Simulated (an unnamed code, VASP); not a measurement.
## Two plane-wave programs on Ir

```
Ir
1.0
     0.00000    1.90609    1.90609
     1.90609    0.00000    1.90609
     1.90609    1.90609    0.00000
Ir
1
Direct
  0.00000 0.00000 0.00000
```

Alike in both runs: task single point; functional LDA; k mesh 14 × 14 × 14; occupations fermi-dirac, width 0.6 eV; no spin polarisation.

```csv
,VASP,unnamed code
version,VASP 6.6.1,unnamed code
potentials or method,"VASP PAW LDA potentials, release 64 (Ir), cutoff 520 eV","plane waves (420 eV) with PAW, scalar-relativistic"
valence electrons in the cell,9,17
```

```csv
,VASP,unnamed code,unnamed code less VASP
pressure (GPa),12.7,10.0,-2.70
```

LDA's correlation is that of Perdew and Zunger in VASP and of Perdew and Wang (1992) in the unnamed code. VASP's potentials hold 9 valence electrons a cell and the unnamed code's 17, so a difference there can come from the potentials and not from the codes.

Spin-orbit coupling is off throughout.

How long it took:

- unnamed code: 0.82 s of wall time on 2 threads of an Arm Neoverse V2, started by `dft run input.yaml --threads 2 --pin off --max-ram 5120MiB --backend cpu --events-out ev --progress --plain --runs-dir out`.

Each run was timed once on a shared host, so it is rough. A run may also have computed things that aren't shown. The unnamed code was a development build.
